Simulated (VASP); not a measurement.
# GaP (e600) (Imm2) in VASP: notebook

The runs below take GaP (e600) through relaxation of the atoms, with PBEsol.

Everything below comes from runs of VASP 6.6.1. Logs are shortened: lines on timing, memory, paths and dates and some standing lists are left out, and cuts for length are marked.

**1. The cell of the first run**

It takes space group Imm2 (No. 44, orthorhombic). Conventional cell: a = 3.807 Å, b = 3.855 Å, c = 5.452 Å, α = 90.00°, β = 90.00°, γ = 90.00°. Within 3.1 Å of Ga (site symmetry mm2) lie 4 P at 2.34 to 2.36 Å. Within 3.1 Å of P (site symmetry mm2) lie 4 Ga at 2.34 to 2.36 Å.

**2. Relaxation of the atoms, PBEsol (strained cell)**

Input file INCAR:

```
SYSTEM = GaP
  PREC = Accurate
  ENCUT = 450
  EDIFF = 1E-7
  ISMEAR = 0
  SIGMA = 0.02
  LREAL = .False.
  LASPH = .True.
  NELM = 120
  ALGO = Normal
  ISIF = 2
  LWAVE = .False.
  LCHARG = .False.
  GGA = PS
  IBRION = 2
  NSW = 60
  EDIFFG = -0.002
  GGA_COMPAT = .False.
  NELMIN = 4
```

Input file KPOINTS:

```
Automatic mesh
0
Gamma
  8 8 8
  0 0 0
```

Input file POSCAR:

```
GaP
1.0
   -0.0169951553      2.7090277628      2.7260229181
    2.7090277628     -0.0169951553      2.7260229181
    2.6920326074      2.6920326074      0.0000000000
Ga P
1 1
Direct
    0.0000000000      0.0000000000      0.0000000000
    0.2500000000      0.2500000000      0.2500000000
```

Potentials or basis: VASP PAW PBE potentials, release 64 (Ga_d, P).

Started as:

```console
> cat potpaw_PBE.64/Ga_d/POTCAR potpaw_PBE.64/P/POTCAR > POTCAR
> mpirun -np 1 vasp_std > vasp.out
```

OUTCAR:

```text
SYSTEM = GaP
   PREC = Accurate
   ENCUT = 450
   EDIFF = 1E-7
   ISMEAR = 0
   LREAL = .False.
   LASPH = .True.
   NELM = 120
   ISIF = 2
   GGA = PS
   IBRION = 2
   NSW = 60
   EDIFFG = -0.002
   NELMIN = 4

 ion  position               nearest neighbor table
   1  0.000  0.000  0.000-   2 2.34   2 2.34   2 2.36   2 2.36
   2  0.250  0.250  0.250-   1 2.34   1 2.34   1 2.36   1 2.36

  LATTYP: Found a body centered orthorhombic cell.
 ALAT       =     3.8071090237
 B/A-ratio  =     1.0126262626
 C/A-ratio  =     1.4320697942

  Lattice vectors:

 A1 = (   0.0169951553,  -2.7090277628,  -2.7260229181)
 A2 = (  -0.0169951554,   2.7090277627,  -2.7260229181)
 A3 = (   2.7090277628,  -0.0169951553,   2.7260229181)

Analysis of symmetry for initial positions (statically):
=====================================================================
 Subroutine PRICEL returns:
 Original cell was already a primitive cell.

 Routine SETGRP: Setting up the symmetry group for a
 body centered orthorhombic supercell.

 Subroutine GETGRP returns: Found  4 space group operations
 (whereof  4 operations were pure point group operations)
 out of a pool of  8 trial point group operations.

The static configuration has the point symmetry C_2v.

Analysis of symmetry for dynamics (positions and initial velocities):
=====================================================================
 Subroutine PRICEL returns:
 Original cell was already a primitive cell.

 Routine SETGRP: Setting up the symmetry group for a
 body centered orthorhombic supercell.

 Subroutine GETGRP returns: Found  4 space group operations
 (whereof  4 operations were pure point group operations)
 out of a pool of  8 trial point group operations.

The dynamic configuration has the point symmetry C_2v.

 Subroutine INISYM returns: Found  4 space group operations
 (whereof  4 operations are pure point group operations),
 and found     1 'primitive' translations

----------------------------------------------------------------------------------------

                                     Primitive cell

  volume of cell :      40.0101

  direct lattice vectors                    reciprocal lattice vectors
    -0.016995155  2.709027763  2.726022918    -0.183417387  0.183417387  0.183417387
     2.709027763 -0.016995155  2.726022918     0.183417387 -0.183417387  0.183417387
     2.692032607  2.692032607  0.000000000     0.185733263  0.185733263 -0.183417387

  length of vectors
     3.843217559  3.843217559  3.807109024     0.317688233  0.317688233  0.320367957

  position of ions in fractional coordinates (direct lattice)
     0.000000000  0.000000000  0.000000000
     0.250000000  0.250000000  0.250000000

  ion indices of the primitive-cell ions
   primitive index   ion index
                 1           1
                 2           2

----------------------------------------------------------------------------------------

 KPOINTS: Automatic mesh

Automatic generation of k-mesh.
 Grid dimensions read from file:
 generate k-points for:    8    8    8

 Generating k-lattice:

  Cartesian coordinates                     Fractional coordinates (reciprocal lattice)
    -0.022927173  0.022927173  0.022927173     0.125000000  0.000000000  0.000000000
     0.022927173 -0.022927173  0.022927173     0.000000000  0.125000000  0.000000000
     0.023216658  0.023216658 -0.022927173     0.000000000  0.000000000  0.125000000

  Length of vectors
     0.039711029  0.039711029  0.040045995

  Shift w.r.t. Gamma in fractional coordinates (k-lattice)
     0.000000000  0.000000000  0.000000000

 Subroutine IBZKPT returns following result:
 ===========================================

 Found     95 irreducible k-points:

 Following reciprocal coordinates:
            Coordinates               Weight
  0.000000  0.000000  0.000000      1.000000
  0.125000 -0.000000  0.000000      4.000000
  0.250000 -0.000000  0.000000      4.000000
  0.375000 -0.000000  0.000000      4.000000
  0.500000 -0.000000  0.000000      2.000000
  0.125000  0.125000  0.000000      2.000000
[... 16 lines left out ...]
  0.125000  0.000000  0.125000      4.000000
  0.250000  0.000000  0.125000      8.000000
 [... further k-points ...]
   k-points           NKPTS =     95   k-points in BZ     NKDIM =     95   number of bands    NBANDS=     13
   number of dos      NEDOS =    301   number of ions     NIONS =      2
   total plane-waves  NPLWV =  21952
   dimension x,y,z NGX =    28 NGY =   28 NGZ =   28
   dimension x,y,z NGXF=    56 NGYF=   56 NGZF=   56
   ions per type =               1   1
   NGX,Y,Z   is equivalent  to a cutoff of  12.11, 12.11, 12.23 a.u.
   NGXF,Y,Z  is equivalent  to a cutoff of  24.22, 24.22, 24.45 a.u.
 SYSTEM =  GaP
   PREC   = accura    normal or accurate (medium, high low for compatibility)
   ISTART =      0    job   : 0-new  1-cont  2-samecut
   ICHARG =      2    charge: 1-file 2-atom 10-const
   ISPIN  =      1    spin polarized calculation?
   LNONCOLLINEAR =      F non collinear calculations
   LSORBIT =      F    spin-orbit coupling
   LASPH  =      T    aspherical Exc in radial PAW
   ENCUT  =  450.0 eV  33.07 Ry    5.75 a.u.   6.65  6.65  6.59*2*pi/ulx,y,z
   NELM   =    120;   NELMIN=  4; NELMDL= -5     # of ELM steps
   EDIFF  = 0.1E-06   stopping-criterion for ELM
   LREAL  =      F    real-space projection
   EDIFFG = -.2E-02   stopping-criterion for IOM
   NSW    =     60    number of steps for IOM
   IBRION =      2    ionic relax: 0-MD 1-quasi-New 2-CG
   NFREE  =      1    steps in history (QN), initial steepest desc. (CG)
   ISIF   =      2    stress and relaxation
   ISYM   =      2    0-nonsym 1-usesym 2-fastsym
   POTIM  = 0.5000    time-step for ionic-motion
   TEBEG  =    0.0;   TEEND  =   0.0 temperature during run
   PSTRESS=    0.0 pullay stress
   NELECT =      18.0000    total number of electrons
   NUPDOWN=      -1.0000    fix difference up-down
   EMIN   =  10.00;   EMAX   =-10.00  energy-range for DOS
   EFERMI =   0.00;   METHOD = LEGACY
   ISMEAR =     0;   SIGMA  =   0.02  broadening in eV -4-tet -1-fermi 0-gaus
   EFERMI_NEDOS =   21; number of points for ismear=-14 and -15
   IALGO  =     38    algorithm
   IMIX   =      4    mixing-type and parameters
     AMIX     =   0.40;   BMIX     =  1.00
     AMIX_MAG =   1.60;   BMIX_MAG =  1.00
  volume/ion in A,a.u.               =      20.01       135.00
  Fermi-wavevector in a.u.,A,eV,Ry     =   1.254419  2.370508 21.409673  1.573567
  Thomas-Fermi vector in A             =   2.388225
   LORBIT       =      0    0 simple, 1 ext, 2 COOP (PROOUT), +10 PAW based schemes
   GGA     = PS    functional components
   LHFCALC =     F    Hartree Fock is set to
   AEXX    =    0.0000 exact exchange contribution
   IVDW    =     0    specifies the selected vdW correction
   LEPSILON=     F    determine dielectric tensor
   LRPA    =     F    only Hartree local field effects (RPA)
 conjugate gradient relaxation of ions
 non-spin polarized calculation
 Gauss-broadening in eV      SIGMA  =   0.02
  energy-cutoff  :      450.00
  volume of cell :       40.01
 maximum number of plane-waves:       891
   NGX = 13   NGY = 13   NGZ = 13

--------------------------------------- Ionic step        1  -------------------------------------------

 number of electron      18.0000011 magnetization

 Free energy of the ion-electron system (eV)
  ---------------------------------------------------
  ext. energy  EPLUGINS =         0.00000000
  ---------------------------------------------------
  free energy    TOTEN  =        -9.91823702 eV

  energy without entropy =       -9.91823702  energy(sigma->0) =       -9.91823702

------------------------ aborting loop because EDIFF is reached ----------------------------------------

  FORCE on cell =-STRESS in cart. coord.  units (eV):
  Direction    XX          YY          ZZ          XY          YZ          ZX
  --------------------------------------------------------------------------------------
  -------------------------------------------------------------------------------------
  Total        0.1170300      0.1170300     -0.0035599      0.2903733     -0.0000000     -0.0000000
  in kB        4.6863923      4.6863923     -0.1425545     11.6278109     -0.0000000     -0.0000000
  external PRESSURE =       3.0767433 kB  Pullay stress =       0.0000000 kB

 VOLUME and BASIS-vectors are now :
 -----------------------------------------------------------------------------
  energy-cutoff  :      450.00
  volume of cell :       40.01
      direct lattice vectors                 reciprocal lattice vectors
    -0.016995155  2.709027763  2.726022918    -0.183417387  0.183417387  0.183417387
     2.709027763 -0.016995155  2.726022918     0.183417387 -0.183417387  0.183417387
     2.692032607  2.692032607  0.000000000     0.185733263  0.185733263 -0.183417387
[... 37 lines left out ...]
 POSITION                                       TOTAL-FORCE (eV/Angst)
 -----------------------------------------------------------------------------------
      2.69203      2.69203      5.44732        -0.000000     -0.000000     -0.002086
      1.34602      1.34602      1.36774         0.000000      0.000000      0.002086
 -----------------------------------------------------------------------------------
    total drift:                               -0.000000     -0.000000      0.000245

  FREE ENERGIE OF THE ION-ELECTRON SYSTEM (eV)
  ---------------------------------------------------
  free  energy   TOTEN  =        -9.9187091397 eV

  energy  without entropy=       -9.9187091397  energy(sigma->0) =       -9.91870914

--------------------------------------- Ionic step        3  -------------------------------------------

 number of electron      18.0000010 magnetization

 Free energy of the ion-electron system (eV)
  ---------------------------------------------------
  ext. energy  EPLUGINS =         0.00000000
  ---------------------------------------------------
  free energy    TOTEN  =        -9.91870934 eV

  energy without entropy =       -9.91870934  energy(sigma->0) =       -9.91870934

 E-fermi :   4.8302     XC(G=0): -10.0743

 val. band max:        4.7527045910   @ k =   0.0000   0.0000   0.0000
 cond. band min:       6.1665998744   @ k =   0.5000   0.0000   0.5000
 fundamental gap:      1.4138952834
 Fermi energy:         4.8302458095

 k-point     1 :       0.0000    0.0000    0.0000
  band No.  band energies     occupation
      1      -9.8746      2.00000
      2      -9.8729      2.00000
      3      -9.8724      2.00000
      4      -9.7693      2.00000
      5      -9.7686      2.00000
      6      -7.9241      2.00000
      7       4.6507      2.00000
      8       4.6635      2.00000
      9       4.7527      2.00000
     10       6.5283      0.00000
     11       8.4342      0.00000
     12       8.5291      0.00000
     13       8.5841      0.00000

 k-point     2 :       0.1250   -0.0000    0.0000
  band No.  band energies     occupation
      1      -9.8876      2.00000
      2      -9.8690      2.00000
      3      -9.8681      2.00000
      4      -9.7694      2.00000
      5      -9.7687      2.00000
      6      -7.7193      2.00000
      7       2.9920      2.00000
      8       4.4248      2.00000
      9       4.5193      2.00000
     10       7.1708      0.00000
     11       8.8522      0.00000
[... 339 lines left out ...]
 k-point    24 :       0.2500    0.0000    0.1250
  band No.  band energies     occupation
      1      -9.9213      2.00000
      2      -9.8554      2.00000
      3      -9.8529      2.00000
      4      -9.7769      2.00000
      5      -9.7623      2.00000
      6      -7.1916      2.00000
      7       1.3442      2.00000
      8       3.4984      2.00000
      9       3.5851      2.00000
     10       7.5939      0.00000
     11       8.6304      0.00000
     12      10.2284      0.00000
     13      10.3266      0.00000

 [... further k-points ...]
[... 5 lines left out ...]
  --------------------------------------------------------------------------------------
  -------------------------------------------------------------------------------------
  Total        0.1133181      0.1133181     -0.0076310      0.2149809     -0.0000000     -0.0000000
  in kB        4.5377481      4.5377481     -0.3055786      8.6087727     -0.0000000     -0.0000000
  external PRESSURE =       2.9233059 kB  Pullay stress =       0.0000000 kB

 VOLUME and BASIS-vectors are now :
 -----------------------------------------------------------------------------
  energy-cutoff  :      450.00
  volume of cell :       40.01
      direct lattice vectors                 reciprocal lattice vectors
    -0.016995155  2.709027763  2.726022918    -0.183417387  0.183417387  0.183417387
     2.709027763 -0.016995155  2.726022918     0.183417387 -0.183417387  0.183417387
     2.692032607  2.692032607  0.000000000     0.185733263  0.185733263 -0.183417387

 POSITION                                       TOTAL-FORCE (eV/Angst)
 -----------------------------------------------------------------------------------
      2.69203      2.69203      5.44722         0.000000      0.000000      0.000038
      1.34602      1.34602      1.36784        -0.000000     -0.000000     -0.000038
 -----------------------------------------------------------------------------------
    total drift:                               -0.000000     -0.000000      0.000533

  FREE ENERGIE OF THE ION-ELECTRON SYSTEM (eV)
  ---------------------------------------------------
  free  energy   TOTEN  =        -9.9187093371 eV

  energy  without entropy=       -9.9187093370  energy(sigma->0) =       -9.91870934

 reached required accuracy - stopping structural energy minimisation
```

Run time: 2 min. Hardware: 1 thread of Intel Xeon 8259CL, shared host; peak memory 0.18 GiB.

Results:

| Quantity | Value |
| --- | --- |
| Free energy | -9.9187 eV |
| Energy gained by relaxing | 0.2 meV/atom |
| Ionic steps | 3 |
| Pressure after relaxing | 0.3 GPa |
| Band gap on the k mesh | 1.41 eV, indirect (least direct gap 1.78 eV) |

Stress tensor (GPa, compression positive):
```
 0.45  0.86  0.00
 0.86  0.45  0.00
 0.00  0.00 -0.03
```

Step by step:
```csv
step,energy change (eV),largest force (eV/Å),pressure (GPa)
1,0.0000,0.0979,0.31
2,-0.0005,0.0021,0.29
3,-0.0005,0.0000,0.29
```

Final structure:
```
CELL_PARAMETERS angstrom
-0.01700 2.70903 2.72602
2.70903 -0.01700 2.72602
2.69203 2.69203 0.00000
ATOMIC_POSITIONS crystal
Ga 0.99911 0.99911 0.00089
P 0.25089 0.25089 0.24911
```

Levels at points of the mesh, in eV from the valence-band top:
| k point | band 6 | band 7 | band 8 | band 9 | band 10 | band 11 | band 12 | band 13 |
| --- | --- | --- | --- | --- | --- | --- | --- | --- |
| (0.00, 0.00, 0.00) | -12.68 | -0.10 | -0.09 | 0.00 | 1.78 | 3.68 | 3.78 | 3.83 |
| (0.50, 0.00, 0.00) | -10.58 | -6.84 | -1.23 | -1.13 | 1.62 | 4.57 | 4.66 | 8.08 |
| (0.50, 0.50, 0.00) | -9.64 | -6.96 | -2.87 | -2.71 | 1.42 | 1.72 | 10.55 | 10.60 |
| (0.00, 0.00, 0.50) | -10.52 | -6.81 | -1.25 | -1.24 | 1.49 | 4.55 | 4.56 | 8.01 |
| (0.50, 0.00, 0.50) | -9.61 | -6.91 | -2.83 | -2.83 | 1.41 | 1.62 | 10.54 | 10.56 |

Caveat: the cell differs from its parent crystal (strained cell); the PAW data sets were made with another functional, which shifts forces and pressure a little.

**3. Relaxation of the atoms, PBEsol (strained cell)**

Input file INCAR:

```
SYSTEM = GaP
ALGO = Normal
EDIFF = 1E-7
EDIFFG = -0.002
ENCUT = 450
GGA = PS
GGA_COMPAT = .False.
IBRION = 2
ISIF = 2
ISMEAR = 0
LASPH = .True.
LCHARG = .False.
LREAL = .False.
LWAVE = .False.
NELM = 120
NELMIN = 4
NSW = 60
PREC = Accurate
SIGMA = 0.02
```

Input file KPOINTS:

```
k-points
0
Gamma
  8 8 8
  0 0 0
```

Input file POSCAR:

```
GaP
1.0
   -0.0144066832      2.7064392906      2.7307453443
    2.7064392906     -0.0144066832      2.7307453443
    2.6920326074      2.6920326074      0.0000000000
Ga P
1 1
Direct
   -0.0007710970     -0.0007710970      0.0007710970
    0.2507710970      0.2507710970      0.2492289030
```

Potentials or basis: VASP PAW PBE potentials, release 64 (Ga_d, P).

Started as:

```console
> cat potpaw_PBE.64/Ga_d/POTCAR potpaw_PBE.64/P/POTCAR > POTCAR
> mpirun -np 1 vasp_std > vasp.out
```

Wall time 99 s (1 thread of Intel Xeon 8259CL, shared host); peak memory 0.18 GiB.

Results (log left out):

```
Free energy               : -9.9188 eV
Energy gained by relaxing : 0.0 meV/atom
Ionic steps               : 2
Pressure after relaxing   : 0.3 GPa
Band gap on the k mesh    : 1.41 eV, indirect (least direct gap 1.78 eV)
```

Stress tensor (GPa, compression positive):
```
 0.54  0.73  0.00
 0.73  0.54  0.00
 0.00  0.00 -0.15
```

Final structure:
```yaml
crystal:
  lattice:
    - [-0.01441, 2.70644, 2.73075]
    - [2.70644, -0.01441, 2.73075]
    - [2.69203, 2.69203, 0.00000]
  atoms:
    - { symbol: Ga, position: [0.99925, 0.99925, 0.00075] }
    - { symbol: P, position: [0.25075, 0.25075, 0.24925] }
```

Levels at points of the mesh, in eV from the valence-band top:
```csv
k point,band 6,band 7,band 8,band 9,band 10,band 11,band 12,band 13
"(0.00, 0.00, 0.00)",-12.68,-0.10,-0.09,0.00,1.78,3.69,3.78,3.82
"(0.50, 0.00, 0.00)",-10.57,-6.84,-1.24,-1.12,1.61,4.57,4.67,8.08
"(0.50, 0.50, 0.00)",-9.65,-6.97,-2.84,-2.71,1.44,1.73,10.56,10.60
"(0.00, 0.00, 0.50)",-10.52,-6.81,-1.25,-1.21,1.51,4.54,4.58,8.02
"(0.50, 0.00, 0.50)",-9.60,-6.91,-2.84,-2.83,1.41,1.61,10.55,10.56
```

Caveat: the cell differs from its parent crystal (strained cell); the PAW data sets were made with another functional, which shifts forces and pressure a little.
